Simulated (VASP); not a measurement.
SiGe7: single point with HSE06

The system is SiGe7.

```
Ge Si
1.0
    11.28272    0.00000    0.00000
     0.00000   11.28272    0.00000
     0.00000    0.00000   11.28272
Ge Si
56 8
Direct
  0.00014 0.99936 0.00036
  0.99964 0.50038 0.00015
  0.00066 0.49926 0.49982
  0.49805 0.00152 0.49712
  0.49855 0.49862 0.00300
  0.12693 0.12397 0.12602
  0.12427 0.12270 0.62278
  0.12687 0.62507 0.12553
  0.12503 0.62445 0.62531
  0.62142 0.12273 0.12440
  0.62450 0.12399 0.62486
  0.62389 0.62856 0.12513
  0.62338 0.62291 0.62325
  0.25253 0.25102 0.00228
  0.25198 0.24731 0.49772
  0.25336 0.75245 0.00301
  0.25056 0.74920 0.49932
  0.74871 0.24867 0.00040
  0.74967 0.24960 0.50001
  0.74878 0.74999 0.49914
  0.37694 0.37559 0.62230
  0.37528 0.87519 0.62467
  0.87412 0.37423 0.12578
  0.87518 0.37482 0.62541
  0.87301 0.87249 0.12288
  0.87627 0.87618 0.62314
  0.25494 0.99908 0.25038
  0.25018 0.99983 0.75053
  0.25340 0.49824 0.24863
  0.25090 0.49949 0.74950
  0.74926 0.99852 0.24938
  0.74973 0.99885 0.75079
  0.74838 0.50092 0.25026
  0.74924 0.50009 0.75043
  0.37717 0.12219 0.87842
  0.37923 0.62525 0.37330
  0.37503 0.62464 0.87635
  0.87628 0.12208 0.37679
  0.87508 0.12467 0.87509
  0.87508 0.62471 0.37520
  0.87216 0.62722 0.87691
  0.00037 0.24867 0.25090
  0.00068 0.24896 0.74943
  0.00012 0.75015 0.25001
  0.99973 0.75018 0.75044
  0.49576 0.24964 0.25010
  0.50000 0.24927 0.75052
  0.50061 0.74938 0.75063
  0.12666 0.37429 0.37440
  0.12592 0.37436 0.87508
  0.12461 0.87693 0.37603
  0.12598 0.87458 0.87599
  0.62203 0.37588 0.37598
  0.62434 0.37493 0.87604
  0.62187 0.87337 0.37235
  0.62474 0.87415 0.87923
  0.00042 0.99938 0.50004
  0.49898 0.99630 0.00288
  0.50004 0.50045 0.49916
  0.74849 0.74978 0.00071
  0.37528 0.37433 0.12566
  0.37881 0.87489 0.12637
  0.37495 0.12485 0.37399
  0.49905 0.75161 0.24757
```

* Program: VASP 6.6.1
* Task: single point
* Functional: HSE06
* Potentials or basis: VASP PAW PBE potentials, release 64 (Ge_d, Si)
* Cutoff: 520 eV
* k mesh: 1 × 1 × 1
* Occupations: fermi-dirac, width 0.05 eV
* Spin: no spin polarisation

| Property | Result |
| --- | --- |
| Pressure | 0.5 GPa |
| Largest force | 0.026 eV/Å |
| Band gap on the k mesh | 0.94 eV |

Forces in eV/Å, atoms in the order of the input:
```
Ge   0.002  0.004  0.010
Ge   0.006  0.005  0.005
Ge  -0.001 -0.002 -0.010
Ge  -0.018  0.002  0.007
Ge  -0.018 -0.019  0.000
Ge  -0.007  0.006 -0.011
Ge  -0.003 -0.013 -0.003
Ge  -0.006 -0.004  0.010
Ge   0.015  0.017 -0.009
Ge   0.011 -0.016 -0.004
Ge   0.001  0.005 -0.011
Ge   0.008  0.016  0.002
Ge  -0.021  0.003 -0.007
Ge   0.006  0.005  0.012
Ge   0.011 -0.011 -0.018
Ge  -0.004  0.000 -0.010
Ge   0.008  0.009  0.006
Ge  -0.005 -0.009  0.007
Ge  -0.005  0.001  0.004
Ge   0.000 -0.004 -0.013
Ge   0.012  0.014  0.003
Ge   0.005 -0.009  0.008
Ge   0.006  0.004  0.005
Ge  -0.017 -0.005 -0.002
Ge   0.002 -0.003  0.007
Ge   0.007  0.009 -0.014
Ge  -0.003  0.017  0.007
Ge   0.014 -0.014 -0.002
Ge  -0.005 -0.015 -0.021
Ge   0.004  0.009  0.005
Ge  -0.006  0.005 -0.001
Ge  -0.013  0.014  0.002
Ge   0.000 -0.006  0.001
Ge  -0.003 -0.010 -0.001
Ge   0.008 -0.010 -0.005
Ge   0.011  0.009  0.016
Ge   0.009 -0.002 -0.009
Ge  -0.008 -0.002  0.000
Ge   0.005 -0.004  0.006
Ge   0.002  0.004 -0.008
Ge  -0.001 -0.003  0.012
Ge   0.005 -0.006 -0.010
Ge  -0.009  0.000  0.004
Ge  -0.005  0.001 -0.001
Ge   0.010  0.003  0.009
Ge  -0.009  0.002  0.000
Ge   0.011 -0.008  0.008
Ge  -0.025  0.008 -0.006
Ge  -0.004  0.002 -0.006
Ge   0.001 -0.001  0.016
Ge  -0.010 -0.009  0.018
Ge   0.006  0.002  0.000
Ge   0.005  0.003  0.022
Ge  -0.008 -0.003 -0.005
Ge   0.005 -0.001 -0.006
Ge  -0.004  0.000  0.005
Si  -0.002  0.003 -0.018
Si  -0.009  0.017 -0.001
Si   0.007 -0.006 -0.007
Si   0.006  0.006  0.003
Si  -0.002  0.006 -0.002
Si   0.026 -0.003 -0.004
Si   0.007 -0.011 -0.001
Si  -0.011  0.001  0.007
```

Levels at points of the mesh, in eV from the valence-band top:
```csv
k point,band 404,band 405,band 406,band 407,band 408,band 409,band 410,band 411,band 412,band 413
"(0.00, 0.00, 0.00)",-1.42,-1.40,-0.01,0.00,0.00,0.94,0.98,1.02,1.10,1.25
```

It took 68 min on 8 MPI ranks on AMD EPYC 7R43 64-Core Processor (Zen 3) (shared host), peak memory 0.79 GiB a rank.

Caveat: the k points lie up to 0.56 Å⁻¹ apart; the PAW data sets were made with another functional, which shifts forces and pressure a little. A k mesh can miss the band edges.
